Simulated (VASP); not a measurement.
# KBr in VASP: notebook, part 2 of 2

VASP 6.6.1.

### Step 5. Single point, PBE

This run uses another cell than the first one, of 37.59 Å³/atom.

INCAR

```
SYSTEM = KBr
PREC = Accurate
ENCUT = 500
EDIFF = 1E-6
ISMEAR = 0
SIGMA = 0.1
LREAL = .FALSE.
LASPH = .TRUE.
NELM = 120
ALGO = Normal
ISIF = 2
LWAVE = .FALSE.
LCHARG = .FALSE.
GGA = PE
NBANDS = 15
GGA_COMPAT = .FALSE.
```

KPOINTS

```
regular mesh
0
G
  6 6 4
  0 0 0
```

POSCAR

```
KBr
1.0
    4.5276640054      0.0000000000      0.0000000000
   -2.2638320027      3.9210720484      0.0000000000
    0.0000000000      0.0000000000      4.2348611852
K Br
1 1
Direct
    0.0000000000      0.0000000000      0.4022730248
    0.3333333333      0.6666666667      0.9178290252
```

Potentials or basis: VASP PAW PBE potentials, release 64 (K_sv, Br).

Run with:

```console
> cat potpaw_PBE.64/K_sv/POTCAR potpaw_PBE.64/Br/POTCAR > POTCAR
> mpirun -np 1 vasp_std > vasp.out
```

OUTCAR:

```text
SYSTEM = KBr
   PREC = Accurate
   ENCUT = 500
   EDIFF = 1E-6
   ISMEAR = 0
   LREAL = .FALSE.
   LASPH = .TRUE.
   NELM = 120
   ISIF = 2
   GGA = PE

 ion  position               nearest neighbor table
   1  0.000  0.000  0.402-
   2  0.333  0.667  0.918-

  LATTYP: Found a hexagonal cell.
 ALAT       =     4.5276640054
 C/A-ratio  =     0.9353302675

  Lattice vectors:

 A1 = (   4.5276640054,   0.0000000000,   0.0000000000)
 A2 = (  -2.2638320027,   3.9210720484,   0.0000000000)
 A3 = (   0.0000000000,   0.0000000000,   4.2348611852)

Analysis of symmetry for initial positions (statically):
=====================================================================
 Subroutine PRICEL returns:
 Original cell was already a primitive cell.

 Routine SETGRP: Setting up the symmetry group for a
 hexagonal supercell.

 Subroutine GETGRP returns: Found  6 space group operations
 (whereof  6 operations were pure point group operations)
 out of a pool of 24 trial point group operations.

The static configuration has the point symmetry C_3v.

Analysis of symmetry for dynamics (positions and initial velocities):
=====================================================================
 Subroutine PRICEL returns:
 Original cell was already a primitive cell.

 Routine SETGRP: Setting up the symmetry group for a
 hexagonal supercell.

 Subroutine GETGRP returns: Found  6 space group operations
 (whereof  6 operations were pure point group operations)
 out of a pool of 24 trial point group operations.

The dynamic configuration has the point symmetry C_3v.

 Subroutine INISYM returns: Found  6 space group operations
 (whereof  6 operations are pure point group operations),
 and found     1 'primitive' translations

----------------------------------------------------------------------------------------

                                     Primitive cell

  volume of cell :      75.1827

[... 115 lines left out ...]
   IVDW    =     0    specifies the selected vdW correction
   LEPSILON=     F    determine dielectric tensor
   LRPA    =     F    only Hartree local field effects (RPA)
 non-spin polarized calculation
 Gauss-broadening in eV      SIGMA  =   0.10
  energy-cutoff  :      500.00
  volume of cell :       75.18
 maximum number of plane-waves:      1929
 NGX is ok and might be reduce to    36

 number of electron      16.0000002 magnetization

 Free energy of the ion-electron system (eV)
  ---------------------------------------------------
  ext. energy  EPLUGINS =         0.00000000
  ---------------------------------------------------
  free energy    TOTEN  =        -6.12182794 eV

  energy without entropy =       -6.12182794  energy(sigma->0) =       -6.12182794

 E-fermi :  -1.2699     XC(G=0):  -7.1770

 val. band max:       -1.7626767039   @ k =   0.0000   0.0000   0.5000
 cond. band min:       2.3618257428   @ k =   0.0000   0.0000   0.0000
 fundamental gap:      4.1245024467
 Fermi energy:        -1.2699277740

 k-point     1 :       0.0000    0.0000    0.0000
  band No.  band energies     occupation
      1     -29.8878      2.00000
      2     -14.0773      2.00000
      3     -13.3651      2.00000
      4     -13.3651      2.00000
      5     -13.3213      2.00000
      6      -1.8556      2.00000
      7      -1.8556      2.00000
      8      -1.7730      2.00000
      9       2.3618      0.00000
     10       4.6798      0.00000
     11       6.9820      0.00000
     12       6.9820      0.00000
     13       8.1304      0.00000
     14       8.1304      0.00000
[... 401 lines left out ...]
      2     -13.9200      2.00000
      3     -13.4177      2.00000
      4     -13.4140      2.00000
      5     -13.4031      2.00000
      6      -2.6597      2.00000
      7      -2.5132      2.00000
      8      -2.2199      2.00000
      9       4.9287      0.00000
     10       6.0903      0.00000
     11       7.0087      0.00000
     12       7.3172      0.00000
     13       8.1878      0.00000
     14       8.5600      0.00000
     15       8.7098      0.00000

------------------------ aborting loop because EDIFF is reached ----------------------------------------

  FORCE on cell =-STRESS in cart. coord.  units (eV):
  Direction    XX          YY          ZZ          XY          YZ          ZX
  --------------------------------------------------------------------------------------
  -------------------------------------------------------------------------------------
  Total        0.1233826      0.1233826     -0.1003007      0.0000000      0.0000000      0.0000000
  in kB        2.6293367      2.6293367     -2.1374529      0.0000000      0.0000000      0.0000000
  external PRESSURE =       1.0404069 kB  Pullay stress =       0.0000000 kB

 VOLUME and BASIS-vectors are now :
 -----------------------------------------------------------------------------
  energy-cutoff  :      500.00
  volume of cell :       75.18
      direct lattice vectors                 reciprocal lattice vectors
     4.527664005  0.000000000  0.000000000     0.220864446  0.127516147  0.000000000
    -2.263832003  3.921072048  0.000000000     0.000000000  0.255032294  0.000000000
     0.000000000  0.000000000  4.234861185     0.000000000  0.000000000  0.236135249

 POSITION                                       TOTAL-FORCE (eV/Angst)
 -----------------------------------------------------------------------------------
      0.00000      0.00000      1.70357        -0.000000      0.000000      0.068135
     -0.00000      2.61405      3.88688         0.000000     -0.000000     -0.068135
 -----------------------------------------------------------------------------------
    total drift:                                0.000000     -0.000000     -0.000252

  FREE ENERGIE OF THE ION-ELECTRON SYSTEM (eV)
  ---------------------------------------------------
  free  energy   TOTEN  =        -6.1218279373 eV

  energy  without entropy=       -6.1218279373  energy(sigma->0) =       -6.12182794
```

OSZICAR:

```text
N       E                     dE             d eps       ncg     rms          rms(c)
DAV:   1     0.101419333887E+03    0.10142E+03   -0.67579E+03   720   0.878E+02
DAV:   2     0.135559150610E+01   -0.10006E+03   -0.94672E+02   923   0.236E+02
DAV:   3    -0.614878030000E+01   -0.75044E+01   -0.74733E+01  1340   0.544E+01
DAV:   4    -0.634045481286E+01   -0.19167E+00   -0.19165E+00   887   0.622E+00
DAV:   5    -0.634291802936E+01   -0.24632E-02   -0.24632E-02  1187   0.637E-01    0.286E+00
DAV:   6    -0.613522691216E+01    0.20769E+00   -0.21741E-01   909   0.232E+00    0.208E+00
DAV:   7    -0.610998537849E+01    0.25242E-01   -0.11668E-01   965   0.191E+00    0.997E-01
DAV:   8    -0.611994123618E+01   -0.99559E-02   -0.16202E-02   844   0.873E-01    0.143E-01
DAV:   9    -0.612107726326E+01   -0.11360E-02   -0.99358E-04   958   0.200E-01    0.883E-02
DAV:  10    -0.612179687282E+01   -0.71961E-03   -0.62145E-04   720   0.143E-01    0.168E-02
DAV:  11    -0.612182002285E+01   -0.23150E-04   -0.34803E-05   835   0.347E-02    0.708E-03
DAV:  12    -0.612182773124E+01   -0.77084E-05   -0.95147E-06   748   0.213E-02    0.358E-03
DAV:  13    -0.612182793726E+01   -0.20602E-06   -0.17030E-07   829   0.281E-03
   1 F= -.61218279E+01 E0= -.61218279E+01  d E =-.433092E-13
```

It took 33 s on 1 thread of Intel Xeon 6975P-C (Granite Rapids), shared host; peak memory 0.2 GiB.

Results:

| Quantity | Value |
| --- | --- |
| Free energy | -6.1218 eV |
| Pressure | 0.1 GPa |
| Largest force | 0.068 eV/Å |
| Band gap on the k mesh | 4.12 eV (least direct gap 4.13 eV) |

Forces in eV/Å, atoms in the order of the input:
```
K    0.000  0.000  0.068
Br   0.000  0.000 -0.068
```

A k mesh can miss the band edges.

### Step 6. The runs side by side

| task | cell | k mesh | smearing | gap on the mesh (eV) | pressure (GPa) | relaxed volume (Å³/atom) |
| --- | --- | --- | --- | --- | --- | --- |
| relaxation of cell and atoms | relaxed from a = 4.336, b = 4.336, c = 4.450 Å, angles 90.0, 90.0, 120.0°, 2 atoms, atomic positions A | 4 × 4 × 3 | gaussian 0.15 eV | 4.10 | 0.1 | 37.58 |
| relaxation of cell and atoms | relaxed from a = 3.797, b = 3.797, c = 5.911 Å, angles 90.0, 90.0, 120.0°, 2 atoms, atomic positions A | 4 × 4 × 3 | gaussian 0.15 eV | 4.04 | -0.2 | 38.50 |
| relaxation of cell and atoms | relaxed from a = 4.920, b = 4.920, c = 3.441 Å, angles 90.0, 90.0, 120.0°, 2 atoms, atomic positions A | 3 × 3 × 4 | gaussian 0.15 eV | 4.02 | -0.1 | 38.23 |
| single point | a = 4.528, b = 4.528, c = 4.235 Å, angles 90.0, 90.0, 120.0°, 2 atoms, atomic positions B | 6 × 6 × 4 | gaussian 0.1 eV | 4.12 | 0.1 | - |

Alike in all rows: level PBE; potentials or basis VASP PAW PBE potentials, release 64 (K_sv, Br); no spin polarisation; cutoff (eV) 500.

Caveats: some runs use coarse meshes; a cell axis changed by over 15 % at a fixed basis, so the end point is rough (at least some runs).

Absolute energies hang on the potentials; compare differences alone.
